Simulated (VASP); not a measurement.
Set up this calculation in VASP 6.6.1, as the native input.

```yaml
Task: single point
Functional: PBEsol
Potentials_or_basis: VASP PAW PBE potentials, release 64 (Mn_pv, Si)
Cutoff: 520 eV
k_mesh: 8 × 8 × 8
Occupations: fermi-dirac, width 0.05 eV
Spin: collinear spin, ferromagnetic start
Starting_moments: "[4.0, 4.0, 4.0, 0.0] μB"
Dipole_correction: no
Further_INCAR_settings: ALGO = Fast; EDIFF = 1e-07; NBANDS = 34
```

The structure of Mn3Si lies in POSCAR:

```
Mn3Si
1.0
    0.0000000000      2.8610000000      2.8610000000
    2.8610000000      0.0000000000      2.8610000000
    2.8610000000      2.8610000000      0.0000000000
Mn Si
3 1
Direct
    0.7446060000      0.7722940000      0.7418770000
    0.2680120000      0.2435660000      0.2477570000
    0.5111090000      0.4749260000      0.5055560000
    0.0025780000      0.0028020000     -0.0137430000
```

This cell differs from its parent crystal: atoms moved at random.

One way to write it, as run:

INCAR

```
SYSTEM = Mn3Si
ALGO = Fast ; EDIFF = 1E-7
ENCUT = 520 ; GGA = PS
ISIF = 2 ; ISMEAR = -1
ISPIN = 2 ; LASPH = .TRUE.
LCHARG = .TRUE. ; LELF = .TRUE.
LMAXMIX = 4 ; LORBIT = 11
LREAL = .FALSE. ; LVHAR = .TRUE.
LWAVE = .FALSE. ; MAGMOM = 4 4 4 0
NBANDS = 34 ; NELM = 150
PREC = Accurate ; SIGMA = 0.05
```

KPOINTS

```
k-points
0
G
  8 8 8
  0 0 0
```

Potentials or basis: VASP PAW PBE potentials, release 64 (Mn_pv, Si).

Run with:

```bash
$ cat potpaw_PBE.64/Mn_pv/POTCAR potpaw_PBE.64/Si/POTCAR > POTCAR
$ mpirun -np 1 vasp_std > vasp.out
```

It gave:

```json
{
 "Pressure": "-14.9 GPa",
 "Largest force": "1.111 eV/Å",
 "Band gap on the k mesh": "zero (filled and empty bands overlap)",
 "Net moment": "1.01 μB per cell",
 "Site moments": "Mn -0.82, -0.83, +2.58; Si +0.04 μB",
 "Valence electrons inside the program's atomic spheres": "Mn 11.92, 11.82 (each value once); Si 1.61"
}
```

Caveat: the cell differs from its parent crystal (atoms moved at random); the cell stands under tension; the PAW data sets were made with another functional, which shifts forces and pressure a little.

It took 75 min on 1 thread of Oxide Virtual Turin-like Processor, with other jobs on the host, peak memory 0.59 GiB.
